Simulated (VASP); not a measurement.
# BaTlN (P3m1) in VASP: relaxation of cell and atoms with PBE

Aim: the relaxation of cell and atoms of BaTlN with PBE.

All numbers are computed with VASP 6.6.1; they aren't measurements. Logs are shortened: lines on timing, memory, paths and dates and some standing lists are left out, and cuts for length are marked.

### Step 1. The cell of the first run

Symmetry: P3m1, No. 156, trigonal system. The conventional cell has a = 4.785 Å, b = 4.785 Å, c = 3.963 Å, α = 90.00°, β = 90.00°, γ = 120.00°. Ba (site symmetry 3m) has 3 N at 2.78 Å and 6 Tl at 3.28 to 3.53 Å within 3.7 Å. Tl (site symmetry 3m) has 2 N at 1.84 to 2.12 Å within 2.4 Å. Within 2.4 Å of N (site symmetry 3m) lie 2 Tl at 1.84 to 2.12 Å.

The cell was generated, and may not be a known phase.

### Step 2. Relaxation of cell and atoms, PBE

INCAR

```
ALGO = Normal ; EDIFF = 1E-7
EDIFFG = -0.08 ; ENCUT = 600
GGA = PE ; GGA_COMPAT = F
IBRION = 2 ; ISIF = 3
ISMEAR = 0 ; LASPH = T
LCHARG = F ; LREAL = F
LWAVE = F ; NELM = 120
NELMIN = 4 ; NSW = 36
PREC = Accurate ; SIGMA = 0.15
```

KPOINTS

```
k-points
0
Gamma
  4 4 4
```

POSCAR

```
BaTlN
1.0
    4.7845381800      0.0000000000      0.0000000000
   -2.3922690900      4.1435316100      0.0000000000
    0.0000000000      0.0000000000      3.9628464300
Ba Tl N
1 1 1
Direct
    0.6666666700      0.3333333300      0.5188287000
    0.0000000000      0.0000000000      0.9658557600
    0.0000000000      0.0000000000      0.4297175100
```

Potentials or basis: VASP PAW PBE potentials, release 64 (Ba_sv, Tl_d, N).

On the command line:

```bash
$ cat potpaw_PBE.64/Ba_sv/POTCAR potpaw_PBE.64/Tl_d/POTCAR potpaw_PBE.64/N/POTCAR > POTCAR
$ mpirun -np 1 vasp_std > vasp.out
```

OUTCAR:

```text
EDIFF = 1E-7
   EDIFFG = -0.08
   ENCUT = 600
   GGA = PE
   IBRION = 2
   ISIF = 3
   ISMEAR = 0
   LASPH = T
   LREAL = F
   NELM = 120
   NELMIN = 4
   NSW = 36
   PREC = Accurate

 ion  position               nearest neighbor table
   1  0.667  0.333  0.519-   3 2.78   3 2.78   3 2.78   2 3.28   2 3.28   2 3.28   2 3.53   2 3.53
                             2 3.53
   2  0.000  0.000  0.966-   3 1.84   3 2.12   1 3.28   1 3.28   1 3.28   1 3.53   1 3.53   1 3.53

   3  0.000  0.000  0.430-   2 1.84   2 2.12   1 2.78   1 2.78   1 2.78

  LATTYP: Found a hexagonal cell.
 ALAT       =     4.7845381800
 C/A-ratio  =     0.8282610110

  Lattice vectors:

 A1 = (   4.7845381800,   0.0000000000,   0.0000000000)
 A2 = (  -2.3922690900,   4.1435316100,   0.0000000000)
 A3 = (   0.0000000000,   0.0000000000,   3.9628464300)

Analysis of symmetry for initial positions (statically):
=====================================================================
 Subroutine PRICEL returns:
 Original cell was already a primitive cell.

 Routine SETGRP: Setting up the symmetry group for a
 hexagonal supercell.

 Subroutine GETGRP returns: Found  6 space group operations
 (whereof  6 operations were pure point group operations)
 out of a pool of 24 trial point group operations.

The static configuration has the point symmetry C_3v.

Analysis of symmetry for dynamics (positions and initial velocities):
=====================================================================
 Subroutine PRICEL returns:
 Original cell was already a primitive cell.

 Routine SETGRP: Setting up the symmetry group for a
 hexagonal supercell.

 Subroutine GETGRP returns: Found  6 space group operations
 (whereof  6 operations were pure point group operations)
 out of a pool of 24 trial point group operations.

The dynamic configuration has the point symmetry C_3v.

 Subroutine INISYM returns: Found  6 space group operations
 (whereof  6 operations are pure point group operations),
 and found     1 'primitive' translations

----------------------------------------------------------------------------------------

                                     Primitive cell

  volume of cell :      78.5630

  direct lattice vectors                    reciprocal lattice vectors
     4.784538180  0.000000000  0.000000000     0.209006588  0.120670010  0.000000000
    -2.392269090  4.143531610  0.000000000     0.000000000  0.241340020  0.000000000
     0.000000000  0.000000000  3.962846430     0.000000000  0.000000000  0.252343869

  length of vectors
     4.784538180  4.784538181  3.962846430     0.241340020  0.241340020  0.252343869

  position of ions in fractional coordinates (direct lattice)
     0.666666670  0.333333330  0.518828700
     0.000000000  0.000000000  0.965855760
     0.000000000  0.000000000  0.429717510

  ion indices of the primitive-cell ions
   primitive index   ion index
                 1           1
                 2           2
                 3           3

----------------------------------------------------------------------------------------

 KPOINTS: k-points

Automatic generation of k-mesh.
 Grid dimensions read from file:
 generate k-points for:    4    4    4

 Generating k-lattice:

  Cartesian coordinates                     Fractional coordinates (reciprocal lattice)
     0.052251647  0.030167502  0.000000000     0.250000000 -0.000000000  0.000000000
     0.000000000  0.060335005  0.000000000     0.000000000  0.250000000  0.000000000
     0.000000000  0.000000000  0.063085967     0.000000000  0.000000000  0.250000000

  Length of vectors
     0.060335005  0.060335005  0.063085967

  Shift w.r.t. Gamma in fractional coordinates (k-lattice)
     0.000000000  0.000000000  0.000000000

 Subroutine IBZKPT returns following result:
 ===========================================

 Found     13 irreducible k-points:

 Following reciprocal coordinates:
            Coordinates               Weight
  0.000000  0.000000  0.000000      1.000000
  0.250000  0.000000  0.000000      6.000000
  0.500000  0.000000  0.000000      3.000000
  0.250000  0.250000  0.000000      6.000000
  0.000000  0.000000  0.250000      2.000000
  0.250000  0.000000  0.250000      6.000000
  0.000000  0.250000  0.250000      6.000000
  0.500000  0.000000  0.250000      6.000000
  0.250000  0.250000  0.250000     12.000000
  0.000000  0.000000  0.500000      1.000000
  0.250000  0.000000  0.500000      6.000000
  0.500000  0.000000  0.500000      3.000000
  0.250000  0.250000  0.500000      6.000000
   k-points           NKPTS =     13   k-points in BZ     NKDIM =     13   number of bands    NBANDS=     18
   number of dos      NEDOS =    301   number of ions     NIONS =      3
   total plane-waves  NPLWV =  51200
   dimension x,y,z NGX =    40 NGY =   40 NGZ =   32
   dimension x,y,z NGXF=    80 NGYF=   80 NGZF=   64
   ions per type =               1   1   1
   NGX,Y,Z   is equivalent  to a cutoff of  13.90, 13.90, 13.42 a.u.
   NGXF,Y,Z  is equivalent  to a cutoff of  27.80, 27.80, 26.85 a.u.
 SYSTEM =  unknown system
   PREC   = accura    normal or accurate (medium, high low for compatibility)
   ISTART =      0    job   : 0-new  1-cont  2-samecut
   ICHARG =      2    charge: 1-file 2-atom 10-const
   ISPIN  =      1    spin polarized calculation?
   LNONCOLLINEAR =      F non collinear calculations
   LSORBIT =      F    spin-orbit coupling
   LASPH  =      T    aspherical Exc in radial PAW
   ENCUT  =  600.0 eV  44.10 Ry    6.64 a.u.   9.56  9.56  7.91*2*pi/ulx,y,z
   NELM   =    120;   NELMIN=  4; NELMDL= -5     # of ELM steps
   EDIFF  = 0.1E-06   stopping-criterion for ELM
   LREAL  =      F    real-space projection
   EDIFFG = -.8E-01   stopping-criterion for IOM
   NSW    =     36    number of steps for IOM
   IBRION =      2    ionic relax: 0-MD 1-quasi-New 2-CG
   NFREE  =      1    steps in history (QN), initial steepest desc. (CG)
   ISIF   =      3    stress and relaxation
   ISYM   =      2    0-nonsym 1-usesym 2-fastsym
   POTIM  = 0.5000    time-step for ionic-motion
   TEBEG  =    0.0;   TEEND  =   0.0 temperature during run
   PSTRESS=    0.0 pullay stress
   NELECT =      28.0000    total number of electrons
   NUPDOWN=      -1.0000    fix difference up-down
   EMIN   =  10.00;   EMAX   =-10.00  energy-range for DOS
   EFERMI =   0.00;   METHOD = LEGACY
   ISMEAR =     0;   SIGMA  =   0.15  broadening in eV -4-tet -1-fermi 0-gaus
   EFERMI_NEDOS =   21; number of points for ismear=-14 and -15
   IALGO  =     38    algorithm
   IMIX   =      4    mixing-type and parameters
     AMIX     =   0.40;   BMIX     =  1.00
     AMIX_MAG =   1.60;   BMIX_MAG =  1.00
  volume/ion in A,a.u.               =      26.19       176.72
  Fermi-wavevector in a.u.,A,eV,Ry     =   1.160704  2.193413 18.330233  1.347234
  Thomas-Fermi vector in A             =   2.297284
   LORBIT       =      0    0 simple, 1 ext, 2 COOP (PROOUT), +10 PAW based schemes
   GGA     = PE    functional components
   LHFCALC =     F    Hartree Fock is set to
   AEXX    =    0.0000 exact exchange contribution
   IVDW    =     0    specifies the selected vdW correction
   LEPSILON=     F    determine dielectric tensor
   LRPA    =     F    only Hartree local field effects (RPA)
 conjugate gradient relaxation of ions
 non-spin polarized calculation
 Gauss-broadening in eV      SIGMA  =   0.15
  energy-cutoff  :      600.00
  volume of cell :       78.56
 maximum number of plane-waves:      2667
 NGX is ok and might be reduce to    40
   NGX = 19   NGY = 19   NGZ = 15

--------------------------------------- Ionic step        1  -------------------------------------------

 number of electron      28.0000001 magnetization

 Free energy of the ion-electron system (eV)
  ---------------------------------------------------
  ext. energy  EPLUGINS =         0.00000000
  ---------------------------------------------------
  free energy    TOTEN  =       -10.03696231 eV

  energy without entropy =       -9.99902549  energy(sigma->0) =      -10.01799390

 E-fermi :   4.6508     XC(G=0):  -9.2616

 val. band max:        4.6149431462   @ k =   0.0000   0.0000   0.2500
 cond. band min:       4.6867630462   @ k =   0.0000   0.2500   0.2500
 fundamental gap:      0.0718199000
 Fermi energy:         4.6508342936

 k-point     1 :       0.0000    0.0000    0.0000
  band No.  band energies     occupation
      1     -23.2810      2.00000
      2     -12.6901      2.00000
      3      -8.7847      2.00000
      4      -8.7847      2.00000
      5      -8.3440      2.00000
      6      -7.8984      2.00000
[... 10 lines left out ...]
     17       8.0952      0.00000
     18       8.0952      0.00000
[... 354 lines left out ...]
  FREE ENERGIE OF THE ION-ELECTRON SYSTEM (eV)
  ---------------------------------------------------
  free  energy   TOTEN  =       -11.5722693205 eV

  energy  without entropy=      -11.5547796460  energy(sigma->0) =      -11.56352448

[... ionic steps 4 to 24 ...]

--------------------------------------- Ionic step       25  -------------------------------------------

 number of electron      28.0000006 magnetization

------------------------ aborting loop because EDIFF is reached ----------------------------------------

  FORCE on cell =-STRESS in cart. coord.  units (eV):
  Direction    XX          YY          ZZ          XY          YZ          ZX
  --------------------------------------------------------------------------------------
  -------------------------------------------------------------------------------------
  Total        0.1324566      0.1324566      0.4281093      0.0000000      0.0000000      0.0000000
  in kB        2.2982177      2.2982177      7.4280045      0.0000000      0.0000000      0.0000000
  external PRESSURE =       4.0081467 kB  Pullay stress =       0.0000000 kB
[... 59 lines left out ...]
  energy  without entropy=      -12.5803303645  energy(sigma->0) =      -12.58039546

--------------------------------------- Ionic step       27  -------------------------------------------

 number of electron      28.0000008 magnetization

 Free energy of the ion-electron system (eV)
  ---------------------------------------------------
  ext. energy  EPLUGINS =         0.00000000
  ---------------------------------------------------
  free energy    TOTEN  =       -12.58125363 eV

  energy without entropy =      -12.58112346  energy(sigma->0) =      -12.58118855

 E-fermi :   2.6355     XC(G=0):  -8.5106

 val. band max:        2.3043707525   @ k =   0.2500   0.2500   0.5000
 cond. band min:       2.9446583560   @ k =   0.5000   0.0000   0.5000
 fundamental gap:      0.6402876035
 Fermi energy:         2.6355210865

 k-point     1 :       0.0000    0.0000    0.0000
  band No.  band energies     occupation
      1     -24.2236      2.00000
      2     -10.9659      2.00000
      3      -9.2898      2.00000
      4      -9.1983      2.00000
      5      -9.1983      2.00000
      6      -8.5496      2.00000
[... 10 lines left out ...]
     17       7.3370      0.00000
     18       7.3370      0.00000
[... 280 lines left out ...]
  FREE ENERGIE OF THE ION-ELECTRON SYSTEM (eV)
  ---------------------------------------------------
  free  energy   TOTEN  =       -12.5812536326 eV

  energy  without entropy=      -12.5811234646  energy(sigma->0) =      -12.58118855

 reached required accuracy - stopping structural energy minimisation
```

Run time: 8.4 min. Hardware: 1 thread of Intel Xeon 8481C, shared host; peak memory 0.25 GiB.

Results:

| Quantity | Value |
| --- | --- |
| Free energy | -12.5813 eV |
| Relaxed volume | 31.12 Å³/atom |
| Relaxed cell | a = 4.222 Å, b = 4.222 Å, c = 6.047 Å, α = 90.00°, β = 90.00°, γ = 120.00° |
| Space group after relaxing (to 0.1 Å) | P3m1 (No. 156) |
| Energy gained by relaxing | 848.1 meV/atom |
| Ionic steps | 27 |
| Pressure after relaxing | 0.0 GPa |
| Largest force after relaxing | 0.019 eV/Å |
| Band gap on the k mesh | 0.64 eV (least direct gap 0.69 eV) |

Forces on the atoms (eV/Å):
```
Ba   0.000  0.000  0.015
Tl   0.000  0.000 -0.019
N    0.000  0.000  0.004
```

Step by step:
| step | energy change (eV) | largest force (eV/Å) | pressure (GPa) | volume (Å³) |
| --- | --- | --- | --- | --- |
| 1 | 0.0000 | 6.0481 | 15.90 | 78.56 |
| 2 | -1.6182 | 2.0716 | -0.55 | 110.14 |
| 3 | -1.5353 | 2.6421 | 3.10 | 95.00 |
| 4 | -1.5858 | 2.4380 | 0.02 | 108.94 |
| 5 | -1.7904 | 0.8563 | -3.24 | 112.00 |
| 6 | -1.8139 | 0.8544 | -2.68 | 111.17 |
| 7 | -1.9744 | 0.8898 | -1.15 | 102.86 |
| 8 | -2.0317 | 0.9478 | 0.86 | 95.41 |
| 9 | -2.1263 | 0.6476 | 0.74 | 94.73 |
| 10 | -2.1773 | 0.0726 | 0.84 | 93.67 |
| 11 | -2.1780 | 0.1386 | 0.81 | 93.78 |
| 12 | -2.1998 | 0.5126 | -0.57 | 96.57 |
| 13 | -2.1998 | 0.5264 | -0.60 | 96.65 |
| 14 | -2.2287 | 0.6246 | -0.68 | 96.98 |
| 15 | -2.3430 | 0.7907 | -1.04 | 97.79 |
| 16 | -2.4555 | 0.7885 | -2.40 | 98.75 |
| 17 | -2.4628 | 0.7019 | -1.78 | 98.46 |
| 18 | -2.4710 | 0.6433 | -1.99 | 98.58 |
| 19 | -2.4997 | 0.5428 | -1.36 | 96.77 |
| 20 | -2.5040 | 0.5522 | -1.01 | 95.87 |
| 21 | -2.5223 | 0.4344 | -0.70 | 94.71 |
| 22 | -2.5397 | 0.1883 | 0.11 | 92.20 |
| 23 | -2.5397 | 0.1926 | 0.14 | 92.10 |
| 24 | -2.5414 | 0.1131 | 0.24 | 92.19 |
| 25 | -2.5424 | 0.1007 | 0.40 | 92.34 |
| 26 | -2.5435 | 0.0629 | 0.25 | 92.70 |
| 27 | -2.5443 | 0.0189 | -0.01 | 93.36 |

Final structure:
```cif
data_structure
_symmetry_space_group_name_H-M 'P 1'
_symmetry_Int_Tables_number 1
_cell_length_a 4.2224
_cell_length_b 4.2224
_cell_length_c 6.0467
_cell_angle_alpha 90.000
_cell_angle_beta 90.000
_cell_angle_gamma 120.000
_cell_volume 93.36
loop_
_atom_site_label
_atom_site_type_symbol
_atom_site_fract_x
_atom_site_fract_y
_atom_site_fract_z
_atom_site_occupancy
Ba1 Ba 0.66667 0.33333 0.41395 1
Tl1 Tl 0.00000 0.00000 0.92354 1
N1 N 0.00000 0.00000 0.57691 1
```

Levels at points of the mesh, in eV from the valence-band top:
```tsv
k point	band 11	band 12	band 13	band 14	band 15	band 16	band 17	band 18
(0.00, 0.00, 0.00)	-5.70	-1.59	-1.00	-1.00	4.15	4.91	5.03	5.03
(0.50, 0.00, 0.00)	-4.63	-1.80	-0.80	-0.44	0.77	3.40	3.81	4.56
(0.00, 0.00, 0.50)	-5.90	-0.95	-0.95	-0.67	2.06	4.29	4.29	5.07
(0.50, 0.00, 0.50)	-4.79	-1.23	-0.61	-0.05	0.64	3.83	3.85	4.16
```

Caveat: the volume moved by over 15 % at a fixed basis, so the end points are rough; spin-orbit coupling is left out, which moves the levels of the heavy elements. A k mesh can miss the band edges.
